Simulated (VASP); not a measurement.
# Ge2N (P6_3/mmc) in VASP: notebook

The runs below take Ge2N through relaxation of cell and atoms, single point, with PBE.

Program: VASP 6.6.1. These are calculated values, not measurements. Logs are shortened: lines on timing, memory, paths and dates and some standing lists are left out, and cuts for length are marked.

### Step 1. The cell of the first run

Symmetry: P6_3/mmc, No. 194, hexagonal system. Conventional cell: a = 4.426 Å, b = 4.426 Å, c = 6.163 Å, α = 90.00°, β = 90.00°, γ = 120.00°. Within 3.4 Å of Ge (site symmetry -6m2) lie 5 N at 2.56 to 3.08 Å and 6 Ge at 2.98 Å. Within 3.9 Å of Ge (site symmetry -3m) lie 8 Ge at 2.98 to 3.08 Å and 6 N at 2.98 Å. N (site symmetry -6m2) has 11 Ge at 2.56 to 3.08 Å within 3.4 Å.

The cell was generated, and may not be a known phase.

### Step 2. Relaxation of cell and atoms, PBE

INCAR

```
SYSTEM = Ge2N
PREC = Accurate
ENCUT = 600
EDIFF = 1E-6
ISMEAR = 0
SIGMA = 0.1
LREAL = .False.
LASPH = .True.
NELM = 100
ALGO = Normal
ISIF = 3
LWAVE = .False.
LCHARG = .False.
GGA = PE
IBRION = 2
NSW = 90
EDIFFG = -0.04
```

KPOINTS

```
Automatic mesh
0
Gamma
  6 6 4
  0 0 0
```

POSCAR

```
Ge2N
1.0
    4.4261156000      0.0000000000      0.0000000000
   -2.2130578000      3.8331285500      0.0000000000
    0.0000000000      0.0000000000      6.1632035000
Ge N
4 2
Direct
    0.3333333300      0.6666666700      0.2500000000
    0.6666666700      0.3333333300      0.7500000000
    0.0000000000      0.0000000000      0.0000000000
    0.0000000000      0.0000000000      0.5000000000
    0.3333333300      0.6666666700      0.7500000000
    0.6666666700      0.3333333300      0.2500000000
```

Potentials or basis: VASP PAW PBE potentials, release 64 (Ge_d, N).

Run with:

```
$ cat potpaw_PBE.64/Ge_d/POTCAR potpaw_PBE.64/N/POTCAR > POTCAR
$ mpirun -np 1 vasp_std > vasp.out
```

OUTCAR:

```text
SYSTEM = Ge2N
   PREC = Accurate
   ENCUT = 600
   EDIFF = 1E-6
   ISMEAR = 0
   LREAL = .False.
   LASPH = .True.
   NELM = 100
   ISIF = 3
   GGA = PE
   IBRION = 2
   NSW = 90
   EDIFFG = -0.04

 ion  position               nearest neighbor table
   1  0.333  0.667  0.250-
   2  0.667  0.333  0.750-
   3  0.000  0.000  0.000-
   4  0.000  0.000  0.500-
   5  0.333  0.667  0.750-
   6  0.667  0.333  0.250-

  LATTYP: Found a hexagonal cell.
 ALAT       =     4.4261156000
 C/A-ratio  =     1.3924632922

  Lattice vectors:

 A1 = (   4.4261156000,   0.0000000000,   0.0000000000)
 A2 = (  -2.2130578000,   3.8331285500,   0.0000000000)
 A3 = (   0.0000000000,   0.0000000000,   6.1632035000)

Analysis of symmetry for initial positions (statically):
=====================================================================
 Subroutine PRICEL returns:
 Original cell was already a primitive cell.

 Routine SETGRP: Setting up the symmetry group for a
 hexagonal supercell.

 Subroutine GETGRP returns: Found 24 space group operations
 (whereof 12 operations were pure point group operations)
 out of a pool of 24 trial point group operations.

The static configuration has the point symmetry D_3d.
 The point group associated with its full space group is D_6h.

Analysis of symmetry for dynamics (positions and initial velocities):
=====================================================================
 Subroutine PRICEL returns:
 Original cell was already a primitive cell.

 Routine SETGRP: Setting up the symmetry group for a
 hexagonal supercell.

 Subroutine GETGRP returns: Found 24 space group operations
 (whereof 12 operations were pure point group operations)
 out of a pool of 24 trial point group operations.

The dynamic configuration has the point symmetry D_3d.
 The point group associated with its full space group is D_6h.

 Subroutine INISYM returns: Found 24 space group operations
 (whereof 12 operations are pure point group operations),
 and found     1 'primitive' translations

----------------------------------------------------------------------------------------

                                     Primitive cell

  volume of cell :     104.5641

  direct lattice vectors                    reciprocal lattice vectors
[... 90 lines left out ...]
   NELM   =    100;   NELMIN=  2; NELMDL= -5     # of ELM steps
   EDIFF  = 0.1E-05   stopping-criterion for ELM
   LREAL  =      F    real-space projection
   EDIFFG = -.4E-01   stopping-criterion for IOM
   NSW    =     90    number of steps for IOM
   IBRION =      2    ionic relax: 0-MD 1-quasi-New 2-CG
   NFREE  =      1    steps in history (QN), initial steepest desc. (CG)
   ISIF   =      3    stress and relaxation
   ISYM   =      2    0-nonsym 1-usesym 2-fastsym
   POTIM  = 0.5000    time-step for ionic-motion
   TEBEG  =    0.0;   TEEND  =   0.0 temperature during run
   PSTRESS=    0.0 pullay stress
   NELECT =      66.0000    total number of electrons
   NUPDOWN=      -1.0000    fix difference up-down
   EMIN   =  10.00;   EMAX   =-10.00  energy-range for DOS
   EFERMI =   0.00;   METHOD = LEGACY
   ISMEAR =     0;   SIGMA  =   0.10  broadening in eV -4-tet -1-fermi 0-gaus
   EFERMI_NEDOS =   21; number of points for ismear=-14 and -15
   IALGO  =     38    algorithm
   IMIX   =      4    mixing-type and parameters
     AMIX     =   0.40;   BMIX     =  1.00
     AMIX_MAG =   1.60;   BMIX_MAG =  1.00
  volume/ion in A,a.u.               =      17.43       117.61
  Fermi-wavevector in a.u.,A,eV,Ry     =   1.404307  2.653755 26.831736  1.972077
  Thomas-Fermi vector in A             =   2.526881
   LORBIT       =      0    0 simple, 1 ext, 2 COOP (PROOUT), +10 PAW based schemes
   GGA     = PE    functional components
   LHFCALC =     F    Hartree Fock is set to
   AEXX    =    0.0000 exact exchange contribution
   IVDW    =     0    specifies the selected vdW correction
   LEPSILON=     F    determine dielectric tensor
   LRPA    =     F    only Hartree local field effects (RPA)
 conjugate gradient relaxation of ions
 non-spin polarized calculation
 Gauss-broadening in eV      SIGMA  =   0.10
  energy-cutoff  :      600.00
  volume of cell :      104.56
 maximum number of plane-waves:      3509
 NGX is ok and might be reduce to    36

--------------------------------------- Ionic step        1  -------------------------------------------

 number of electron      65.9999986 magnetization

 Free energy of the ion-electron system (eV)
  ---------------------------------------------------
  ext. energy  EPLUGINS =         0.00000000
  ---------------------------------------------------
  free energy    TOTEN  =       -26.77713238 eV

  energy without entropy =      -26.75856744  energy(sigma->0) =      -26.76784991

------------------------ aborting loop because EDIFF is reached ----------------------------------------

  FORCE on cell =-STRESS in cart. coord.  units (eV):
  Direction    XX          YY          ZZ          XY          YZ          ZX
  --------------------------------------------------------------------------------------
  -------------------------------------------------------------------------------------
  Total       -6.9254250     -6.9254250     -6.9162368     -0.0000000     -0.0000000      0.0000000
  in kB     -106.1144110   -106.1144110   -105.9736250     -0.0000000     -0.0000000      0.0000000
  external PRESSURE =    -106.0674823 kB  Pullay stress =       0.0000000 kB
[... 101 lines left out ...]
  FREE ENERGIE OF THE ION-ELECTRON SYSTEM (eV)
  ---------------------------------------------------
  free  energy   TOTEN  =       -27.4032012306 eV

  energy  without entropy=      -27.3941696726  energy(sigma->0) =      -27.39868545

[... ionic steps 4 to 7 ...]

--------------------------------------- Ionic step        8  -------------------------------------------

 number of electron      65.9999976 magnetization

------------------------ aborting loop because EDIFF is reached ----------------------------------------
[... 75 lines left out ...]
--------------------------------------- Ionic step       10  -------------------------------------------

 number of electron      65.9999954 magnetization

 Free energy of the ion-electron system (eV)
  ---------------------------------------------------
  ext. energy  EPLUGINS =         0.00000000
  ---------------------------------------------------
  free energy    TOTEN  =       -27.54589016 eV

  energy without entropy =      -27.53430509  energy(sigma->0) =      -27.54009762

 E-fermi :   6.9264     XC(G=0): -11.6776

 val. band max:        6.8188401252   @ k =   0.3333   0.3333   0.0000
 cond. band min:       6.9432829440   @ k =   0.3333   0.3333   0.2500
 fundamental gap:      0.1244428188
 Fermi energy:         6.9263630966

 k-point     1 :       0.0000    0.0000    0.0000
  band No.  band energies     occupation
      1     -18.2449      2.00000
      2     -18.1929      2.00000
      3     -18.1929      2.00000
      4     -18.1793      2.00000
      5     -18.1793      2.00000
      6     -18.1445      2.00000
[... 904 lines left out ...]
  FREE ENERGIE OF THE ION-ELECTRON SYSTEM (eV)
  ---------------------------------------------------
  free  energy   TOTEN  =       -27.5458901553 eV

  energy  without entropy=      -27.5343050864  energy(sigma->0) =      -27.54009762

 reached required accuracy - stopping structural energy minimisation
```

It took 12 min on 1 thread of Intel Xeon Platinum 8259CL at 2.50GHz (Skylake/Cascade Lake), shared host; peak memory 0.29 GiB.

What came out:

- Free energy: -27.5459 eV
- Relaxed volume: 14.48 Å³/atom
- Relaxed cell: a = 4.378 Å, b = 4.378 Å, c = 5.234 Å, α = 90.00°, β = 90.00°, γ = 120.00°
- Space group after relaxing (to 0.1 Å): P6_3/mmc (No. 194)
- Energy gained by relaxing: 128.1 meV/atom
- Ionic steps: 10
- Pressure after relaxing: 0.1 GPa
- Band gap on the k mesh: zero (bands 33 and 34 overlap by 2.22 eV)

The path:
```csv
step,energy change (eV),largest force (eV/Å),pressure (GPa),volume (Å³)
1,0.0000,0.0000,-10.61,104.56
2,-0.6258,0.0000,0.42,88.06
3,-0.6261,0.0000,-0.08,88.44
4,-0.6457,0.0000,-0.15,88.20
5,-0.7062,0.0000,0.24,87.40
6,-0.7594,0.0000,1.96,85.45
7,-0.7609,0.0000,1.25,85.96
8,-0.7623,0.0000,1.54,85.72
9,-0.7605,0.0000,-1.13,88.23
10,-0.7688,0.0000,0.10,86.88
```

Final structure:
```
Ge N
1.0
     4.37787    0.00000    0.00000
    -2.18893    3.79134    0.00000
     0.00000    0.00000    5.23445
Ge N
4 2
Direct
  0.33333 0.66667 0.25000
  0.66667 0.33333 0.75000
  0.00000 0.00000 0.00000
  0.00000 0.00000 0.50000
  0.33333 0.66667 0.75000
  0.66667 0.33333 0.25000
```

Caveat: the volume moved by over 15 % at a fixed basis, so the end points are rough.

### Step 3. Single point, PBE

This run uses another cell than the first one, of 14.49 Å³/atom.

INCAR

```
SYSTEM = Ge2N
  PREC = Accurate
  ENCUT = 520
  EDIFF = 1E-7
  ISMEAR = 0
  SIGMA = 0.1
  LREAL = .FALSE.
  LASPH = .TRUE.
  NELM = 60
  ALGO = Normal
  ISIF = 2
  LWAVE = .FALSE.
  LCHARG = .TRUE.
  GGA = PE
  LELF = .TRUE.
  LVHAR = .TRUE.
  NBANDS = 42
```

KPOINTS

```
Automatic mesh
0
G
  12 12 8
  0 0 0
```

POSCAR

```
Ge2N
1.0
    4.4448842167      0.0000000000      0.0000000000
   -2.2224421083      3.8493826485      0.0000000000
    0.0000000000      0.0000000000      5.0802577926
Ge N
4 2
Direct
    0.3333333333      0.6666666667      0.2500000000
    0.6666666667      0.3333333333      0.7500000000
    0.0000000000      0.0000000000      0.0000000000
    0.0000000000      0.0000000000      0.5000000000
    0.3333333333      0.6666666667      0.7500000000
    0.6666666667      0.3333333333      0.2500000000
```

Potentials or basis: VASP PAW PBE potentials, release 64 (Ge_d, N).

Run with:

```
$ cat potpaw_PBE.64/Ge_d/POTCAR potpaw_PBE.64/N/POTCAR > POTCAR
$ mpirun -np 1 vasp_std > vasp.out
```

OUTCAR:

```text
SYSTEM = Ge2N
   PREC = Accurate
   ENCUT = 520
   EDIFF = 1E-7
   ISMEAR = 0
   LREAL = .FALSE.
   LASPH = .TRUE.
   NELM = 60
   ISIF = 2
   GGA = PE

 ion  position               nearest neighbor table
   1  0.333  0.667  0.250-   3 2.86   4 2.86   3 2.86   4 2.86   3 2.86   4 2.86
   2  0.667  0.333  0.750-   3 2.86   4 2.86   3 2.86   4 2.86   3 2.86   4 2.86
   3  0.000  0.000  0.000-   4 2.54   4 2.54   1 2.86   2 2.86   1 2.86   2 2.86   2 2.86   1 2.86

   4  0.000  0.000  0.500-   3 2.54   3 2.54   1 2.86   2 2.86   1 2.86   2 2.86   2 2.86   1 2.86

   5  0.333  0.667  0.750-
   6  0.667  0.333  0.250-

  LATTYP: Found a hexagonal cell.
 ALAT       =     4.4448842167
 C/A-ratio  =     1.1429449104

  Lattice vectors:

 A1 = (   4.4448842167,   0.0000000000,   0.0000000000)
 A2 = (  -2.2224421083,   3.8493826485,   0.0000000000)
 A3 = (   0.0000000000,   0.0000000000,   5.0802577926)

Analysis of symmetry for initial positions (statically):
=====================================================================
 Subroutine PRICEL returns:
 Original cell was already a primitive cell.

 Routine SETGRP: Setting up the symmetry group for a
 hexagonal supercell.

 Subroutine GETGRP returns: Found 24 space group operations
 (whereof 12 operations were pure point group operations)
 out of a pool of 24 trial point group operations.

The static configuration has the point symmetry D_3d.
 The point group associated with its full space group is D_6h.

Analysis of symmetry for dynamics (positions and initial velocities):
=====================================================================
 Subroutine PRICEL returns:
 Original cell was already a primitive cell.

 Routine SETGRP: Setting up the symmetry group for a
 hexagonal supercell.

[... 131 lines left out ...]
   IMIX   =      4    mixing-type and parameters
     AMIX     =   0.40;   BMIX     =  1.00
     AMIX_MAG =   1.60;   BMIX_MAG =  1.00
  volume/ion in A,a.u.               =      14.49        97.76
  Fermi-wavevector in a.u.,A,eV,Ry     =   1.493518  2.822339 30.349090  2.230595
  Thomas-Fermi vector in A             =   2.605908
   LORBIT       =      0    0 simple, 1 ext, 2 COOP (PROOUT), +10 PAW based schemes
   GGA     = PE    functional components
   LHFCALC =     F    Hartree Fock is set to
   AEXX    =    0.0000 exact exchange contribution
   IVDW    =     0    specifies the selected vdW correction
   LEPSILON=     F    determine dielectric tensor
   LRPA    =     F    only Hartree local field effects (RPA)
 non-spin polarized calculation
 Gauss-broadening in eV      SIGMA  =   0.10
  energy-cutoff  :      520.00
  volume of cell :       86.92
 maximum number of plane-waves:      2365
 NGX is ok and might be reduce to    36

 number of electron      66.0000000 magnetization

 Free energy of the ion-electron system (eV)
  ---------------------------------------------------
  ext. energy  EPLUGINS =         0.00000000
  ---------------------------------------------------
  free energy    TOTEN  =       -27.54510007 eV

  energy without entropy =      -27.53236961  energy(sigma->0) =      -27.53873484

 E-fermi :   6.8278     XC(G=0): -11.6717

 val. band max:        6.8192956512   @ k =   0.3333   0.3333   0.5000
 cond. band min:       6.8296643320   @ k =   0.1667   0.0000   0.3750
 fundamental gap:      0.0103686807
 Fermi energy:         6.8278196031

 k-point     1 :       0.0000    0.0000    0.0000
  band No.  band energies     occupation
      1     -18.3624      2.00000
      2     -18.2609      2.00000
      3     -18.2609      2.00000
      4     -18.2173      2.00000
      5     -18.2173      2.00000
      6     -18.2075      2.00000
[... 1069 lines left out ...]
     41      12.2174      0.00000
     42      13.5106      0.00000

 [... further k-points ...]

------------------------ aborting loop because EDIFF is reached ----------------------------------------

  FORCE on cell =-STRESS in cart. coord.  units (eV):
  Direction    XX          YY          ZZ          XY          YZ          ZX
  --------------------------------------------------------------------------------------
  -------------------------------------------------------------------------------------
  Total        0.0218606      0.0218606      0.0278592      0.0000000      0.0000000      0.0000000
  in kB        0.4029358      0.4029358      0.5135013      0.0000000      0.0000000      0.0000000
  external PRESSURE =       0.4397910 kB  Pullay stress =       0.0000000 kB

 VOLUME and BASIS-vectors are now :
 -----------------------------------------------------------------------------
  energy-cutoff  :      520.00
  volume of cell :       86.92
      direct lattice vectors                 reciprocal lattice vectors
     4.444884217  0.000000000  0.000000000     0.224977739  0.129890958  0.000000000
    -2.222442108  3.849382648  0.000000000     0.000000000  0.259781916  0.000000000
     0.000000000  0.000000000  5.080257793     0.000000000  0.000000000  0.196840405

 POSITION                                       TOTAL-FORCE (eV/Angst)
 -----------------------------------------------------------------------------------
     -0.00000      2.56626      1.27006        -0.000000      0.000000      0.000000
      2.22244      1.28313      3.81019         0.000000     -0.000000      0.000000
      0.00000      0.00000      0.00000        -0.000000     -0.000000      0.000000
      0.00000      0.00000      2.54013        -0.000000     -0.000000      0.000000
     -0.00000      2.56626      3.81019        -0.000000      0.000000      0.000000
      2.22244      1.28313      1.27006         0.000000     -0.000000      0.000000
 -----------------------------------------------------------------------------------
    total drift:                                0.000000     -0.000000      0.000000

  FREE ENERGIE OF THE ION-ELECTRON SYSTEM (eV)
  ---------------------------------------------------
  free  energy   TOTEN  =       -27.5451000676 eV

  energy  without entropy=      -27.5323696134  energy(sigma->0) =      -27.53873484
```

Run time: 6.4 min. Hardware: 1 thread of Intel Xeon Platinum 8259CL at 2.50GHz (Skylake/Cascade Lake), shared host; peak memory 0.38 GiB.

What came out:

```
Free energy            : -27.5451 eV
Pressure               : 0.0 GPa
Band gap on the k mesh : zero (bands 33 and 34 overlap by 2.44 eV)
```

The gap in the log of VASP goes by the Fermi energy; the results here count the filled bands.